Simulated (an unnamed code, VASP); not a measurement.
## Two plane-wave programs on YTl2

```
CELL_PARAMETERS angstrom
0.00000 3.64936 3.64936
3.64936 0.00000 3.64936
3.64936 3.64936 0.00000
ATOMIC_POSITIONS crystal
Y 0.00000 0.00000 0.00000
Tl 0.25000 0.25000 0.25000
Tl 0.75000 0.75000 0.75000
```

Alike in both runs: task relaxation of cell and atoms; functional PBE; k mesh 12 × 12 × 12; occupations gaussian, width 0.1 eV; no spin polarisation.

|  | VASP | unnamed code |
| --- | --- | --- |
| version | VASP 6.6.1 | unnamed code |
| potentials or method | VASP PAW PBE potentials, release 64 (Y_sv, Tl_d) | scalar-relativistic, plane waves, PAW |
| plane-wave cutoff (eV) | 600 | 420 |
| valence electrons in the cell | 37 | 37 |

|  | VASP | unnamed code | unnamed code less VASP |
| --- | --- | --- | --- |
| gap on the k mesh at the Fermi level, each at its own relaxed structure (eV) | none | none | - |
| relaxed volume (Å³/atom) | 32.17 | 32.20 | +0.026 |
| relaxed length of the cell vector where the two differ most in proportion (Å) | 5.149 | 5.150 | +0.0014 |

A gap of «none» marks a metal or a gap that the smearing closes.

Neither program's run includes spin-orbit coupling.

How long it took:

|  | VASP | unnamed code |
| --- | --- | --- |
| wall time | not given | 29 s |
| run on | 1 core | 1 thread |
| processor | Intel Xeon Platinum 8488C (Sapphire Rapids) | Arm Neoverse V1 |
| launch command | `mpirun -np 1 vasp_std > vasp.out` | `dft run input.yaml --threads 1 --pin off --max-ram 2560MiB --backend cpu --events-out ev --progress --plain --runs-dir out` |

Each time is that of a single run on a host shared with other jobs, which can slow it. The unnamed code's time covers its whole relaxation, of 3 steps. The unnamed code was a development build.
